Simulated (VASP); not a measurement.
# Ta5Si: single point with PBE

Ta5Si:

```xyz
6
Lattice="4.6351 0.0000 0.0000 -2.3175 4.0141 0.0000 0.0000 0.0000 5.5908" Properties=species:S:1:pos:R:3 pbc="T T T"
Ta    0.0000    0.0000    2.7954
Ta    2.3175    1.3380    3.7789
Ta    2.3175    1.3380    0.9741
Ta    0.0000    2.6761    1.8119
Ta    0.0000    2.6761    4.6168
Si    0.0000    0.0000    0.0000
```

| Quantity | Value |
| --- | --- |
| Program | VASP 6.6.1 |
| Task | single point |
| Functional | PBE |
| Potentials or basis | VASP PAW PBE potentials, release 64 (Ta_pv, Si) |
| Cutoff | 520 eV |
| k mesh | 4 × 4 × 3 |
| Occupations | gaussian, width 0.2 eV |
| Spin | no spin polarisation |
| Dipole correction | no |
| Further INCAR settings | ALGO = Normal; EDIFF = 1e-07; NBANDS = 38 |

```yaml
Pressure: 0.5 GPa
Largest_force: 0.061 eV/Å
Band_gap_on_the_k_mesh: zero (an odd number of electrons rules out a gap without spin polarisation)
```

Forces in eV/Å, atoms in the order of the input:
```
Ta   0.000  0.000  0.000
Ta   0.000  0.000 -0.007
Ta   0.000  0.000  0.061
Ta   0.000  0.000  0.007
Ta   0.000  0.000 -0.061
Si   0.000  0.000  0.000
```

Stress tensor (GPa, compression positive):
```
0.52 0.00 0.00
0.00 0.52 0.00
0.00 0.00 0.39
```

Levels at points of the mesh, in eV from the Fermi level:
| k point | band 28 | band 29 | band 30 | band 31 | band 32 | band 33 |
| --- | --- | --- | --- | --- | --- | --- |
| (0.00, 0.00, 0.00) | -1.06 | -0.45 | -0.45 | 1.74 | 1.94 | 1.94 |
| (0.50, 0.00, 0.00) | -1.05 | -0.02 | 0.20 | 0.40 | 0.72 | 1.28 |

Run time: 20 s on 1 thread of Intel(R) Xeon(R) 6975P-C (Granite Rapids), with other jobs on the host, peak memory 0.22 GiB.

Caveat: the k points lie up to 0.39 Å⁻¹ apart, too coarse for converged energies and pressures of a metal; spin-orbit coupling is left out, which moves the levels of the heavy elements.
